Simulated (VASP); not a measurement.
# Hg (P2_1/m) in VASP: a series of runs, part 2 of 2

VASP 6.6.1.

## (3) Single point, PBE

This run uses another cell than the first one, of 28.38 Å³/atom.

INCAR reads:

```
PREC     = Accurate       # precision mode
ENCUT    = 520            # plane-wave cutoff, eV
EDIFF    = 1E-7           # SCF threshold, eV
ISMEAR   = 0              # smearing method
SIGMA    = 0.05           # smearing width, eV
LREAL    = False          # projectors in reciprocal space
LASPH    = True           # aspherical terms in the spheres
NELM     = 80             # most SCF steps
ALGO     = Fast           # electronic algorithm
ISIF     = 2              # what is computed and relaxed
LWAVE    = False          # write WAVECAR
LCHARG   = False          # write CHGCAR
GGA      = PE             # functional
NBANDS   = 19             # bands
```

KPOINTS reads:

```
Automatic mesh
0
Gamma
  12 6 12
```

POSCAR reads:

```
Hg
1.0
    3.4133030269      0.0000000000      0.0000000000
    0.0000000000      5.4991271400      0.0000000000
   -1.6998547957      0.0000000000      3.0241256614
Hg
2
Direct
    0.6515596900      0.2500000000      0.8042281600
    0.3484403100      0.7500000000      0.1957718400
```

Potentials or basis: VASP PAW PBE potentials, release 64 (Hg).

Launch:

```bash
cat potpaw_PBE.64/Hg/POTCAR > POTCAR
mpirun -np 1 vasp_std > vasp.out
```

OUTCAR:

```text
PREC = Accurate
   ENCUT = 520
   EDIFF = 1E-7
   ISMEAR = 0
   LREAL = False
   LASPH = True
   NELM = 80
   ISIF = 2
   GGA = PE

 ion  position               nearest neighbor table
   1  0.652  0.250  0.804-   2 3.31   2 3.31   2 3.44   2 3.44   2 3.45   2 3.45
   2  0.348  0.750  0.196-   1 3.31   1 3.31   1 3.44   1 3.44   1 3.45   1 3.45

  LATTYP: Found a simple monoclinic cell.
 ALAT       =     3.4133030269
 B/A-ratio  =     1.6110867089
 C/A-ratio  =     1.0163548333
 COS(beta)  =    -0.4899949704

  Lattice vectors:

 A1 = (   3.4133030269,   0.0000000000,   0.0000000000)
 A2 = (   0.0000000000,   5.4991271400,   0.0000000000)
 A3 = (  -1.6998547957,   0.0000000000,   3.0241256614)

Analysis of symmetry for initial positions (statically):
=====================================================================
 Subroutine PRICEL returns:
 Original cell was already a primitive cell.

 Routine SETGRP: Setting up the symmetry group for a
 simple monoclinic supercell.

 Subroutine GETGRP returns: Found  4 space group operations
 (whereof  2 operations were pure point group operations)
 out of a pool of  4 trial point group operations.

The static configuration has the point symmetry S_2 .
 The point group associated with its full space group is C_2h.

Analysis of symmetry for dynamics (positions and initial velocities):
=====================================================================
 Subroutine PRICEL returns:
 Original cell was already a primitive cell.

 Routine SETGRP: Setting up the symmetry group for a
 simple monoclinic supercell.

 Subroutine GETGRP returns: Found  4 space group operations
 (whereof  2 operations were pure point group operations)
 out of a pool of  4 trial point group operations.

The dynamic configuration has the point symmetry S_2 .
 The point group associated with its full space group is C_2h.

 Subroutine INISYM returns: Found  4 space group operations
 (whereof  2 operations are pure point group operations),
 and found     1 'primitive' translations

----------------------------------------------------------------------------------------

                                     Primitive cell

  volume of cell :      56.7634

  direct lattice vectors                    reciprocal lattice vectors
     3.413303027  0.000000000  0.000000000     0.292971351  0.000000000  0.164678592
     0.000000000  5.499127140  0.000000000     0.000000000  0.181847041  0.000000000
    -1.699854796  0.000000000  3.024125661     0.000000000  0.000000000  0.330674090

  length of vectors
     3.413303027  5.499127140  3.469127029     0.336082209  0.181847041  0.330674090

  position of ions in fractional coordinates (direct lattice)
     0.651559690  0.250000000  0.804228160
     0.348440310  0.750000000  0.195771840

  ion indices of the primitive-cell ions
   primitive index   ion index
                 1           1
                 2           2

----------------------------------------------------------------------------------------

 KPOINTS: Automatic mesh

Automatic generation of k-mesh.
 Grid dimensions read from file:
 generate k-points for:   12    6   12

 Generating k-lattice:

  Cartesian coordinates                     Fractional coordinates (reciprocal lattice)
     0.024414279  0.000000000  0.013723216     0.083333333  0.000000000 -0.000000000
     0.000000000  0.030307840  0.000000000     0.000000000  0.166666667  0.000000000
     0.000000000  0.000000000  0.027556174     0.000000000  0.000000000  0.083333333

  Length of vectors
     0.028006851  0.030307840  0.027556174

  Shift w.r.t. Gamma in fractional coordinates (k-lattice)
     0.000000000  0.000000000  0.000000000

 Subroutine IBZKPT returns following result:
 ===========================================

 Found    296 irreducible k-points:

 Following reciprocal coordinates:
            Coordinates               Weight
  0.000000  0.000000  0.000000      1.000000
  0.083333  0.000000  0.000000      2.000000
  0.166667  0.000000  0.000000      2.000000
  0.250000  0.000000  0.000000      2.000000
  0.333333  0.000000  0.000000      2.000000
  0.416667  0.000000  0.000000      2.000000
[... 16 lines left out ...]
  0.083333  0.500000  0.000000      2.000000
  0.166667  0.500000  0.000000      2.000000
 [... further k-points ...]
   k-points           NKPTS =    296   k-points in BZ     NKDIM =    296   number of bands    NBANDS=     19
   number of dos      NEDOS =    301   number of ions     NIONS =      2
   total plane-waves  NPLWV =  32928
   dimension x,y,z NGX =    28 NGY =   42 NGZ =   28
   dimension x,y,z NGXF=    56 NGYF=   84 NGZF=   56
   ions per type =               2
   NGX,Y,Z   is equivalent  to a cutoff of  13.64, 12.70, 13.42 a.u.
   NGXF,Y,Z  is equivalent  to a cutoff of  27.27, 25.39, 26.84 a.u.
 SYSTEM =  unknown system
   PREC   = accura    normal or accurate (medium, high low for compatibility)
   ISTART =      0    job   : 0-new  1-cont  2-samecut
   ICHARG =      2    charge: 1-file 2-atom 10-const
   ISPIN  =      1    spin polarized calculation?
   LNONCOLLINEAR =      F non collinear calculations
   LSORBIT =      F    spin-orbit coupling
   LASPH  =      T    aspherical Exc in radial PAW
   ENCUT  =  520.0 eV  38.22 Ry    6.18 a.u.   6.35 10.22  6.45*2*pi/ulx,y,z
   NELM   =     80;   NELMIN=  2; NELMDL= -5     # of ELM steps
   EDIFF  = 0.1E-06   stopping-criterion for ELM
   LREAL  =      F    real-space projection
   EDIFFG = 0.1E-05   stopping-criterion for IOM
   NSW    =      0    number of steps for IOM
   IBRION =     -1    ionic relax: 0-MD 1-quasi-New 2-CG
   NFREE  =      0    steps in history (QN), initial steepest desc. (CG)
   ISIF   =      2    stress and relaxation
   ISYM   =      2    0-nonsym 1-usesym 2-fastsym
   POTIM  = 0.5000    time-step for ionic-motion
   TEBEG  =    0.0;   TEEND  =   0.0 temperature during run
   PSTRESS=    0.0 pullay stress
   NELECT =      24.0000    total number of electrons
   NUPDOWN=      -1.0000    fix difference up-down
   EMIN   =  10.00;   EMAX   =-10.00  energy-range for DOS
   EFERMI =   0.00;   METHOD = LEGACY
   ISMEAR =     0;   SIGMA  =   0.05  broadening in eV -4-tet -1-fermi 0-gaus
   EFERMI_NEDOS =   21; number of points for ismear=-14 and -15
   IALGO  =     68    algorithm
   IMIX   =      4    mixing-type and parameters
     AMIX     =   0.40;   BMIX     =  1.00
     AMIX_MAG =   1.60;   BMIX_MAG =  1.00
  volume/ion in A,a.u.               =      28.38       191.53
  Fermi-wavevector in a.u.,A,eV,Ry     =   1.228728  2.321959 20.541703  1.509773
  Thomas-Fermi vector in A             =   2.363642
   LORBIT       =      0    0 simple, 1 ext, 2 COOP (PROOUT), +10 PAW based schemes
   GGA     = PE    functional components
   LHFCALC =     F    Hartree Fock is set to
   AEXX    =    0.0000 exact exchange contribution
   IVDW    =     0    specifies the selected vdW correction
   LEPSILON=     F    determine dielectric tensor
   LRPA    =     F    only Hartree local field effects (RPA)
 non-spin polarized calculation
 RMM-DIIS sequential band-by-band and
 Gauss-broadening in eV      SIGMA  =   0.05
  energy-cutoff  :      520.00
  volume of cell :       56.76
 maximum number of plane-waves:      1560
 NGX is ok and might be reduce to    28

 number of electron      24.0000000 magnetization

 Free energy of the ion-electron system (eV)
  ---------------------------------------------------
  ext. energy  EPLUGINS =         0.00000000
  ---------------------------------------------------
  free energy    TOTEN  =        -0.35373800 eV

  energy without entropy =       -0.35350247  energy(sigma->0) =       -0.35362024

 E-fermi :   1.0573     XC(G=0):  -9.8522

 val. band max:        1.0544471121   @ k =  -0.4167   0.0000   0.3333
 cond. band min:       1.0903380009   @ k =  -0.4167   0.0000   0.1667
 fundamental gap:      0.0358908888
 Fermi energy:         1.0572737434

 k-point     1 :       0.0000    0.0000    0.0000
  band No.  band energies     occupation
      1      -6.2334      2.00000
      2      -5.6494      2.00000
      3      -5.0637      2.00000
      4      -5.0533      2.00000
      5      -4.9381      2.00000
      6      -4.9014      2.00000
[... 11 lines left out ...]
     18      14.4942      0.00000
     19      14.9550      0.00000
[... 489 lines left out ...]
      3      -5.1421      2.00000
      4      -5.1421      2.00000
      5      -4.9052      2.00000
      6      -4.9052      2.00000
[... 11 lines left out ...]
     18      11.8135      0.00000
     19      13.4800      0.00000

 [... further k-points ...]

------------------------ aborting loop because EDIFF is reached ----------------------------------------

  FORCE on cell =-STRESS in cart. coord.  units (eV):
  Direction    XX          YY          ZZ          XY          YZ          ZX
  --------------------------------------------------------------------------------------
  -------------------------------------------------------------------------------------
  Total        0.3198852      0.3746278      0.3798873      0.0000000      0.0000000     -0.0040935
  in kB        9.0289308     10.5740689     10.7225220      0.0000000      0.0000000     -0.1155410
  external PRESSURE =      10.1085072 kB  Pullay stress =       0.0000000 kB

 VOLUME and BASIS-vectors are now :
 -----------------------------------------------------------------------------
  energy-cutoff  :      520.00
  volume of cell :       56.76
      direct lattice vectors                 reciprocal lattice vectors
     3.413303027  0.000000000  0.000000000     0.292971351  0.000000000  0.164678592
     0.000000000  5.499127140  0.000000000     0.000000000  0.181847041  0.000000000
    -1.699854796  0.000000000  3.024125661     0.000000000  0.000000000  0.330674090

 POSITION                                       TOTAL-FORCE (eV/Angst)
 -----------------------------------------------------------------------------------
      0.85690      1.37478      2.43209         0.001166      0.000000      0.014817
      0.85655      4.12435      0.59204        -0.001166     -0.000000     -0.014817
 -----------------------------------------------------------------------------------
    total drift:                                0.000000     -0.000000      0.000000

  FREE ENERGIE OF THE ION-ELECTRON SYSTEM (eV)
  ---------------------------------------------------
  free  energy   TOTEN  =        -0.3537379973 eV

  energy  without entropy=       -0.3535024746  energy(sigma->0) =       -0.35362024
```

Wall time 2.6 min (1 thread of Intel Xeon Platinum 8488C (Sapphire Rapids), shared host); peak memory 0.37 GiB.

What came out:

| Property | Result |
| --- | --- |
| Free energy | -0.3537 eV |
| Pressure | 1.0 GPa |
| Largest force | 0.015 eV/Å |
| Band gap on the k mesh | zero (bands 12 and 13 overlap by 0.52 eV) |

Forces in eV/Å, atoms in the order of the input:
```
Hg   0.001  0.000  0.015
Hg  -0.001  0.000 -0.015
```

Caveat: spin-orbit coupling is left out, which moves the levels of the heavy elements.

The gap in the log of VASP goes by the Fermi energy; the results here count the filled bands.